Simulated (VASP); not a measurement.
Wanted: the native input for a VASP 6.6.1 run.

```yaml
Task: electric field gradients
Functional: LDA
Potentials_or_basis: VASP PAW LDA potentials, release 64 (Pt_sv_GW, Pb_d)
Cutoff: 430 eV
k_mesh: 10 × 10 × 7
Occupations: fermi-dirac, width 0.05 eV
Spin: no spin polarisation
Dipole_correction: no
Further_INCAR_settings: ALGO = Normal; EDIFF = 1e-08; NBANDS = 40
```

The structure of PtPb lies in POSCAR:

```
PtPb
1.0
    4.3333553933      0.0000000000      0.0000000000
   -2.1666776967      3.7527958542      0.0000000000
    0.0000000000      0.0000000000      5.5630075591
Pt Pb
2 2
Direct
    0.3333333333      0.6666666667      0.2500000000
    0.6666666667      0.3333333333      0.7500000000
    0.0000000000      0.0000000000      0.0000000000
    0.0000000000      0.0000000000      0.5000000000
```

These files were run (other wordings do the same):

INCAR

```
PREC     = Accurate       # precision mode
ENCUT    = 430            # plane-wave cutoff, eV
EDIFF    = 1E-8           # SCF threshold, eV
ISMEAR   = -1             # smearing method
SIGMA    = 0.05           # smearing width, eV
LREAL    = False          # projectors in reciprocal space
LASPH    = True           # aspherical terms in the spheres
NELM     = 120            # most SCF steps
ALGO     = Normal         # electronic algorithm
ISIF     = 2              # what is computed and relaxed
LWAVE    = False          # write WAVECAR
LCHARG   = False          # write CHGCAR
GGA      = CA             # functional
LEFG     = True         
NBANDS   = 40             # bands
GGA_COMPAT= False
```

KPOINTS

```
regular mesh
0
Gamma
  10 10 7
```

Potentials or basis: VASP PAW LDA potentials, release 64 (Pt_sv_GW, Pb_d).

Launch:

```sh
$ cat potpaw_LDA.64/Pt_sv_GW/POTCAR potpaw_LDA.64/Pb_d/POTCAR > POTCAR
$ mpirun -np 1 vasp_std > vasp.out
```

It gave:

```json
{
 "Pressure": "-1.2 GPa",
 "Band gap on the k mesh": "zero (bands 32 and 33 overlap by 2.59 eV)",
 "Largest electric field gradient by atom": "Pt +26.9; Pb +6.8 V/Å²"
}
```

Caveat: the stress differs along the axes, from -9 to 14 GPa; without QUAD_EFG the Cq values of the log hold for a quadrupole moment of 1 mb, not for the nuclei; spin-orbit coupling is left out, which moves the levels of the heavy elements.

It took 3.1 min on 1 thread of AMD EPYC 7R13 Processor (Zen 3), with other jobs on the host, peak memory 0.22 GiB.
